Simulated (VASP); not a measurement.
# BeTe (I-4m2) in VASP: a series of runs

The runs below take BeTe through single point, with r2SCAN.

All numbers are computed with VASP 6.6.1; they aren't measurements. Logs are shortened: lines on timing, memory, paths and dates and some standing lists are left out, and cuts for length are marked.

## (1) The cell of the first run

It takes space group I-4m2 (No. 119, tetragonal). Conventional cell: a = 4.010 Å, b = 4.010 Å, c = 5.601 Å, α = 90.00°, β = 90.00°, γ = 90.00°. Within 3.2 Å of Be (site symmetry -4m2) lie 4 Te at 2.45 Å. Te (site symmetry -4m2) has 4 Be at 2.45 Å within 3.2 Å.

## (2) Single point, r2SCAN (strained cell)

File POSCAR:

```
BeTe
1.0
    0.0000000000      2.8357469363      2.8003884957
    2.8357469363      0.0000000000      2.8003884957
    2.8357469363      2.8357469363      0.0000000000
Be Te
1 1
Direct
    0.0000000000      0.0000000000      0.0000000000
    0.2500000000      0.2500000000      0.2500000000
```

File INCAR.step1:

```
PREC = Accurate
ENCUT = 660
ISMEAR = 0
SIGMA = 0.02
LREAL = False
LASPH = True
NELM = 120
NBANDS = 11
GGA = PE
ALGO = Normal
EDIFF = 1E-5
LWAVE = True
LCHARG = False
GGA_COMPAT = False
```

File INCAR.step2:

```
PREC = Accurate
ENCUT = 660
EDIFF = 1E-6
ISMEAR = 0
SIGMA = 0.02
LREAL = False
LASPH = True
NELM = 120
ALGO = Normal
ISIF = 2
LWAVE = False
LCHARG = False
METAGGA = R2SCAN
LMIXTAU = True
NBANDS = 11
ISTART = 1
GGA_COMPAT = False
```

File KPOINTS:

```
Automatic mesh
0
Gamma
  8 8 8
```

Potentials or basis: VASP PAW PBE potentials, release 64 (Be, Te).

Started as:

```sh
$ cat potpaw_PBE.64/Be/POTCAR potpaw_PBE.64/Te/POTCAR > POTCAR
$ cp INCAR.step1 INCAR
$ mpirun -np 1 vasp_std > vasp.out
$ cp INCAR.step2 INCAR
$ mpirun -np 1 vasp_std > vasp.out
```

OUTCAR:

```text
PREC = Accurate
   ENCUT = 660
   EDIFF = 1E-6
   ISMEAR = 0
   LREAL = False
   LASPH = True
   NELM = 120
   ISIF = 2
   METAGGA = R2SCAN
   ISTART = 1

 ion  position               nearest neighbor table
   1  0.000  0.000  0.000-   2 2.45   2 2.45   2 2.45   2 2.45
   2  0.250  0.250  0.250-   1 2.45   1 2.45   1 2.45   1 2.45

  LATTYP: Found a body centered tetragonal cell.
 ALAT       =     4.0103517768
 C/A-ratio  =     1.3965799768

  Lattice vectors:

 A1 = (   0.0000000000,  -2.8357469363,  -2.8003884957)
 A2 = (   0.0000000000,   2.8357469363,  -2.8003884957)
 A3 = (   2.8357469363,   0.0000000000,   2.8003884957)

Analysis of symmetry for initial positions (statically):
=====================================================================
 Subroutine PRICEL returns:
 Original cell was already a primitive cell.

 Routine SETGRP: Setting up the symmetry group for a
 body centered tetragonal supercell.

 Subroutine GETGRP returns: Found  8 space group operations
 (whereof  8 operations were pure point group operations)
 out of a pool of 16 trial point group operations.

The static configuration has the point symmetry D_2d.

Analysis of symmetry for dynamics (positions and initial velocities):
=====================================================================
 Subroutine PRICEL returns:
 Original cell was already a primitive cell.

 Routine SETGRP: Setting up the symmetry group for a
 body centered tetragonal supercell.

 Subroutine GETGRP returns: Found  8 space group operations
 (whereof  8 operations were pure point group operations)
 out of a pool of 16 trial point group operations.

The dynamic configuration has the point symmetry D_2d.

 Subroutine INISYM returns: Found  8 space group operations
 (whereof  8 operations are pure point group operations),
 and found     1 'primitive' translations

----------------------------------------------------------------------------------------

                                     Primitive cell

  volume of cell :      45.0384

  direct lattice vectors                    reciprocal lattice vectors
     0.000000000  2.835746936  2.800388496    -0.176320388  0.176320388  0.178546655
     2.835746936  0.000000000  2.800388496     0.176320388 -0.176320388  0.178546655
     2.835746936  2.835746936  0.000000000     0.176320388  0.176320388 -0.178546655

  length of vectors
     3.985428009  3.985428009  4.010351777     0.306686593  0.306686593  0.306686593

  position of ions in fractional coordinates (direct lattice)
     0.000000000  0.000000000  0.000000000
     0.250000000  0.250000000  0.250000000

  ion indices of the primitive-cell ions
   primitive index   ion index
                 1           1
                 2           2

----------------------------------------------------------------------------------------

 KPOINTS: Automatic mesh

Automatic generation of k-mesh.
 Grid dimensions read from file:
 generate k-points for:    8    8    8

 Generating k-lattice:

  Cartesian coordinates                     Fractional coordinates (reciprocal lattice)
    -0.022040048  0.022040048  0.022318332     0.125000000 -0.000000000  0.000000000
     0.022040048 -0.022040048  0.022318332    -0.000000000  0.125000000  0.000000000
     0.022040048  0.022040048 -0.022318332     0.000000000  0.000000000  0.125000000

  Length of vectors
     0.038335824  0.038335824  0.038335824

  Shift w.r.t. Gamma in fractional coordinates (k-lattice)
     0.000000000  0.000000000  0.000000000

 Subroutine IBZKPT returns following result:
 ===========================================

 Found     59 irreducible k-points:

 Following reciprocal coordinates:
            Coordinates               Weight
  0.000000  0.000000  0.000000      1.000000
  0.125000  0.000000  0.000000      8.000000
  0.250000  0.000000  0.000000      8.000000
  0.375000  0.000000  0.000000      8.000000
  0.500000  0.000000  0.000000      4.000000
  0.125000  0.125000  0.000000      2.000000
[... 16 lines left out ...]
  0.250000  0.000000  0.125000     16.000000
  0.375000  0.000000  0.125000     16.000000
 [... further k-points ...]
   k-points           NKPTS =     59   k-points in BZ     NKDIM =     59   number of bands    NBANDS=     11
   number of dos      NEDOS =    301   number of ions     NIONS =      2
   total plane-waves  NPLWV =  46656
   dimension x,y,z NGX =    36 NGY =   36 NGZ =   36
   dimension x,y,z NGXF=    72 NGYF=   72 NGZF=   72
   ions per type =               1   1
   NGX,Y,Z   is equivalent  to a cutoff of  15.02, 15.02, 14.92 a.u.
   NGXF,Y,Z  is equivalent  to a cutoff of  30.03, 30.03, 29.85 a.u.
 SYSTEM =  unknown system
   PREC   = accura    normal or accurate (medium, high low for compatibility)
   ISTART =      1    job   : 0-new  1-cont  2-samecut
   ICHARG =      0    charge: 1-file 2-atom 10-const
   ISPIN  =      1    spin polarized calculation?
   LNONCOLLINEAR =      F non collinear calculations
   LSORBIT =      F    spin-orbit coupling
   LASPH  =      T    aspherical Exc in radial PAW
   ENCUT  =  660.0 eV  48.51 Ry    6.96 a.u.   8.35  8.35  8.40*2*pi/ulx,y,z
   NELM   =    120;   NELMIN=  2; NELMDL=  0     # of ELM steps
   EDIFF  = 0.1E-05   stopping-criterion for ELM
   LREAL  =      F    real-space projection
   EDIFFG = 0.1E-04   stopping-criterion for IOM
   NSW    =      0    number of steps for IOM
   IBRION =     -1    ionic relax: 0-MD 1-quasi-New 2-CG
   NFREE  =      0    steps in history (QN), initial steepest desc. (CG)
   ISIF   =      2    stress and relaxation
   ISYM   =      2    0-nonsym 1-usesym 2-fastsym
   POTIM  = 0.5000    time-step for ionic-motion
   TEBEG  =    0.0;   TEEND  =   0.0 temperature during run
   PSTRESS=    0.0 pullay stress
   NELECT =       8.0000    total number of electrons
   NUPDOWN=      -1.0000    fix difference up-down
   EMIN   =  10.00;   EMAX   =-10.00  energy-range for DOS
   EFERMI =   0.00;   METHOD = LEGACY
   ISMEAR =     0;   SIGMA  =   0.02  broadening in eV -4-tet -1-fermi 0-gaus
   EFERMI_NEDOS =   21; number of points for ismear=-14 and -15
   IALGO  =     38    algorithm
   IMIX   =      4    mixing-type and parameters
     AMIX     =   0.40;   BMIX     =  1.00
     AMIX_MAG =   1.60;   BMIX_MAG =  1.00
  volume/ion in A,a.u.               =      22.52       151.97
  Fermi-wavevector in a.u.,A,eV,Ry     =   0.920260  1.739039 11.522474  0.846878
  Thomas-Fermi vector in A             =   2.045545
   LORBIT       =      0    0 simple, 1 ext, 2 COOP (PROOUT), +10 PAW based schemes
   METAGGA = R2SCAN    functional components
   LHFCALC =     F    Hartree Fock is set to
   AEXX    =    0.0000 exact exchange contribution
   IVDW    =     0    specifies the selected vdW correction
   LEPSILON=     F    determine dielectric tensor
   LRPA    =     F    only Hartree local field effects (RPA)
 non-spin polarized calculation
 Gauss-broadening in eV      SIGMA  =   0.02
  energy-cutoff  :      660.00
  volume of cell :       45.04
 maximum number of plane-waves:      1783
 NGX is ok and might be reduce to    36

 number of electron       8.0000000 magnetization

 Free energy of the ion-electron system (eV)
  ---------------------------------------------------
  ext. energy  EPLUGINS =         0.00000000
  ---------------------------------------------------
  free energy    TOTEN  =       -30.68430892 eV

  energy without entropy =      -30.68430892  energy(sigma->0) =      -30.68430892

 E-fermi :   5.0160     XC(G=0):  -9.4436

 val. band max:        4.8877738998   @ k =   0.0000   0.0000   0.0000
 cond. band min:       7.1402277023   @ k =   0.5000   0.5000   0.0000
 fundamental gap:      2.2524538025
 Fermi energy:         5.0159807262

 k-point     1 :       0.0000    0.0000    0.0000
  band No.  band energies     occupation
      1      -7.8870      2.00000
      2       4.8193      2.00000
      3       4.8193      2.00000
      4       4.8878      2.00000
      5       8.8526      0.00000
      6       8.8763      0.00000
      7       8.8763      0.00000
      8       9.2859      0.00000
      9      13.8670      0.00000
     10      15.4473      0.00000
     11      15.6930      0.00000

 k-point     2 :       0.1250    0.0000    0.0000
  band No.  band energies     occupation
      1      -7.7315      2.00000
      2       3.5251      2.00000
      3       4.5769      2.00000
      4       4.6359      2.00000
      5       8.8583      0.00000
      6       9.2169      0.00000
      7       9.2277      0.00000
      8      10.5118      0.00000
      9      14.3268      0.00000
     10      14.6015      0.00000
     11      14.7708      0.00000

 k-point     3 :       0.2500    0.0000    0.0000
  band No.  band energies     occupation
      1      -7.3019      2.00000
      2       1.4557      2.00000
      3       4.1174      2.00000
      4       4.2005      2.00000
      5       8.6229      0.00000
      6       9.7566      0.00000
      7       9.7827      0.00000
      8      12.5152      0.00000
      9      14.3899      0.00000
     10      14.4281      0.00000
     11      14.6585      0.00000

 k-point     4 :       0.3750    0.0000    0.0000
  band No.  band energies     occupation
      1      -6.7536      2.00000
      2      -0.1977      2.00000
      3       3.7594      2.00000
      4       3.8621      2.00000
      5       8.4329      0.00000
      6       9.8637      0.00000
      7       9.9393      0.00000
      8      13.3668      0.00000
      9      15.3271      0.00000
     10      15.5554      0.00000
     11      15.5679      0.00000

 k-point     5 :       0.5000    0.0000    0.0000
  band No.  band energies     occupation
      1      -6.4664      2.00000
      2      -0.8658      2.00000
      3       3.6302      2.00000
      4       3.7401      2.00000
      5       8.3650      0.00000
      6       9.8212      0.00000
      7       9.9114      0.00000
      8      13.3178      0.00000
      9      16.5588      0.00000
     10      17.0579      0.00000
     11      17.1500      0.00000
[... 211 lines left out ...]
 k-point    21 :       0.5000    0.5000    0.0000
  band No.  band energies     occupation
      1      -5.9049      2.00000
      2      -0.4055      2.00000
      3       2.0695      2.00000
      4       2.0695      2.00000
      5       7.1402      0.00000
      6       7.7725      0.00000
      7      15.3665      0.00000
      8      15.3665      0.00000
      9      17.3741      0.00000
     10      18.7958      0.00000
     11      18.9963      0.00000

 k-point    22 :       0.1250    0.0000    0.1250
  band No.  band energies     occupation
      1      -7.6811      2.00000
      2       3.7296      2.00000
      3       4.1701      2.00000
      4       4.2187      2.00000
      5       8.5000      0.00000
      6       9.8009      0.00000
      7       9.8989      0.00000
      8      10.2406      0.00000
      9      13.4684      0.00000
     10      14.6972      0.00000
     11      15.8812      0.00000

 k-point    23 :       0.2500    0.0000    0.1250
  band No.  band energies     occupation
      1      -7.3423      2.00000
      2       2.0715      2.00000
      3       3.6987      2.00000
      4       3.8488      2.00000
      5       8.6293      0.00000
      6       9.8652      0.00000
      7      10.6309      0.00000
      8      11.1590      0.00000
      9      13.8486      0.00000
     10      15.4080      0.00000
     11      15.6537      0.00000

 k-point    24 :       0.3750    0.0000    0.1250
  band No.  band energies     occupation
      1      -6.8207      2.00000
      2       0.3547      2.00000
      3       3.3139      2.00000
      4       3.4191      2.00000
      5       8.8151      0.00000
      6       9.9257      0.00000
      7      10.8284      0.00000
      8      11.8881      0.00000
      9      15.2924      0.00000
     10      15.7385      0.00000
     11      16.3650      0.00000

 [... further k-points ...]

------------------------ aborting loop because EDIFF is reached ----------------------------------------

  FORCE on cell =-STRESS in cart. coord.  units (eV):
  Direction    XX          YY          ZZ          XY          YZ          ZX
  --------------------------------------------------------------------------------------
  -------------------------------------------------------------------------------------
  Total        0.0610085      0.0610085      0.2779729      0.0000000      0.0000000      0.0000000
  in kB        2.1702893      2.1702893      9.8884866      0.0000000      0.0000000      0.0000000
  external PRESSURE =       4.7430217 kB  Pullay stress =       0.0000000 kB

 VOLUME and BASIS-vectors are now :
 -----------------------------------------------------------------------------
  energy-cutoff  :      660.00
  volume of cell :       45.04
      direct lattice vectors                 reciprocal lattice vectors
     0.000000000  2.835746936  2.800388496    -0.176320388  0.176320388  0.178546655
     2.835746936  0.000000000  2.800388496     0.176320388 -0.176320388  0.178546655
     2.835746936  2.835746936  0.000000000     0.176320388  0.176320388 -0.178546655

 POSITION                                       TOTAL-FORCE (eV/Angst)
 -----------------------------------------------------------------------------------
      0.00000      0.00000      0.00000         0.000000      0.000000     -0.000000
      1.41787      1.41787      1.40019        -0.000000     -0.000000      0.000000
 -----------------------------------------------------------------------------------
    total drift:                                0.000000      0.000000      0.000000

  FREE ENERGIE OF THE ION-ELECTRON SYSTEM (eV)
  ---------------------------------------------------
  free  energy   TOTEN  =       -30.6843089186 eV

  energy  without entropy=      -30.6843089186  energy(sigma->0) =      -30.68430892
```

It took 3.5 min on 1 thread of Intel Xeon 8259CL, shared host; peak memory 0.24 GiB.

What came out:

| Quantity | Value |
| --- | --- |
| Free energy | -30.6843 eV |
| Pressure | 0.5 GPa |
| Band gap on the k mesh | 2.25 eV (least direct gap 3.96 eV) |

Levels at points of the mesh, in eV from the valence-band top:
```
           k point  band 1  band 2  band 3  band 4  band 5  band 6  band 7  band 8
(0.00, 0.00, 0.00)  -12.77   -0.07   -0.07    0.00    3.96    3.99    3.99    4.40
(0.50, 0.00, 0.00)  -11.35   -5.75   -1.26   -1.15    3.48    4.93    5.02    8.43
(0.50, 0.50, 0.00)  -10.79   -5.29   -2.82   -2.82    2.25    2.88   10.48   10.48
(0.50, 0.00, 0.50)  -10.84   -5.36   -2.74   -2.72    2.34    2.99   10.42   10.49
```

Caveat: the cell differs from its parent crystal (strained cell); the PAW data sets were made with another functional, which shifts forces and pressure a little; spin-orbit coupling is left out, which moves the levels of the heavy elements. A k mesh can miss the band edges.

## (3) Single point, r2SCAN (strained cell)

File POSCAR:

```
BeTe
1.0
    0.0000000000      2.8364345078      2.8003884957
    2.8364345078      0.0000000000      2.8003884957
    2.8364345078      2.8364345078      0.0000000000
Be Te
1 1
Direct
    0.0000000000      0.0000000000      0.0000000000
    0.2500000000      0.2500000000      0.2500000000
```

File INCAR.step1:

```
SYSTEM = BeTe
  PREC = Accurate
  ENCUT = 660
  ISMEAR = 0
  SIGMA = 0.02
  LREAL = .False.
  LASPH = .True.
  NELM = 120
  NBANDS = 11
  GGA = PE
  ALGO = Normal
  EDIFF = 1E-5
  LWAVE = .True.
  LCHARG = .False.
  GGA_COMPAT = .False.
```

File INCAR.step2:

```
SYSTEM = BeTe
  PREC = Accurate
  ENCUT = 660
  EDIFF = 1E-6
  ISMEAR = 0
  SIGMA = 0.02
  LREAL = .False.
  LASPH = .True.
  NELM = 120
  ALGO = Normal
  ISIF = 2
  LWAVE = .False.
  LCHARG = .False.
  METAGGA = R2SCAN
  LMIXTAU = .True.
  NBANDS = 11
  ISTART = 1
  GGA_COMPAT = .False.
```

File KPOINTS:

```
regular mesh
0
Gamma
  8 8 8
  0 0 0
```

Potentials or basis: VASP PAW PBE potentials, release 64 (Be, Te).

Started as:

```sh
$ cat potpaw_PBE.64/Be/POTCAR potpaw_PBE.64/Te/POTCAR > POTCAR
$ cp INCAR.step1 INCAR
$ mpirun -np 1 vasp_std > vasp.out
$ cp INCAR.step2 INCAR
$ mpirun -np 1 vasp_std > vasp.out
```

Run time: 3.5 min. Hardware: 1 thread of Intel Xeon 8259CL, shared host; peak memory 0.24 GiB.

Results (log left out):

| Property | Result |
| --- | --- |
| Free energy | -30.6843 eV |
| Pressure | 0.4 GPa |
| Band gap on the k mesh | 2.25 eV (least direct gap 3.96 eV) |

Stress tensor (GPa, compression positive):
```
0.18 0.00 0.00
0.00 0.18 0.00
0.00 0.00 0.97
```

Levels at points of the mesh, in eV from the valence-band top:
```csv
k point,band 2,band 3,band 4,band 5,band 6,band 7
"(0.00, 0.00, 0.00)",-0.07,-0.07,0.00,3.96,3.99,3.99
"(0.50, 0.00, 0.00)",-5.75,-1.26,-1.15,3.47,4.93,5.02
"(0.50, 0.50, 0.00)",-5.29,-2.82,-2.82,2.25,2.88,10.47
"(0.50, 0.00, 0.50)",-5.36,-2.74,-2.71,2.34,2.99,10.42
```

Caveat: the cell differs from its parent crystal (strained cell); the PAW data sets were made with another functional, which shifts forces and pressure a little; spin-orbit coupling is left out, which moves the levels of the heavy elements. A k mesh can miss the band edges.

## (4) Single point, r2SCAN

POSCAR is that of step 3.

File INCAR.step1:

```
PREC = Accurate ; ENCUT = 660
ISMEAR = 0 ; SIGMA = 0.01
LREAL = F ; LASPH = T
NELM = 120 ; NBANDS = 11
GGA = PE ; ALGO = Normal
EDIFF = 1E-5 ; LWAVE = T
LCHARG = F ; GGA_COMPAT = F
```

File INCAR.step2:

```
PREC = Accurate ; ENCUT = 660
EDIFF = 1E-6 ; ISMEAR = 0
SIGMA = 0.01 ; LREAL = F
LASPH = T ; NELM = 120
ALGO = Normal ; ISIF = 2
LWAVE = F ; LCHARG = F
METAGGA = R2SCAN ; LMIXTAU = T
NBANDS = 11 ; ISTART = 1
GGA_COMPAT = F
```

File KPOINTS:

```
regular mesh
0
Gamma
  8 8 8
```

Started as:

```sh
$ cat potpaw_PBE.64/Be/POTCAR potpaw_PBE.64/Te/POTCAR > POTCAR
$ cp INCAR.step1 INCAR
$ mpirun -np 1 vasp_std > vasp.out
$ cp INCAR.step2 INCAR
$ mpirun -np 1 vasp_std > vasp.out
```

Wall time 3.7 min (1 thread of Intel Xeon 8259CL, shared host); peak memory 0.24 GiB.

It converged, with:

```yaml
Free_energy: -30.6843 eV
Pressure: 0.4 GPa
Band_gap_on_the_k_mesh: 2.25 eV (least direct gap 3.96 eV)
```

Stress tensor (GPa, compression positive):
```
0.18 0.00 0.00
0.00 0.18 0.00
0.00 0.00 0.97
```

Levels at points of the mesh, in eV from the valence-band top:
```
           k point  band 1  band 2  band 3  band 4  band 5  band 6  band 7  band 8
(0.00, 0.00, 0.00)  -12.77   -0.07   -0.07    0.00    3.96    3.99    3.99    4.39
(0.50, 0.00, 0.00)  -11.35   -5.75   -1.26   -1.15    3.47    4.93    5.02    8.43
(0.50, 0.50, 0.00)  -10.79   -5.29   -2.82   -2.82    2.25    2.88   10.47   10.47
(0.50, 0.00, 0.50)  -10.84   -5.36   -2.74   -2.71    2.34    2.99   10.42   10.49
```

Caveat: the PAW data sets were made with another functional, which shifts forces and pressure a little; spin-orbit coupling is left out, which moves the levels of the heavy elements. A k mesh can miss the band edges.
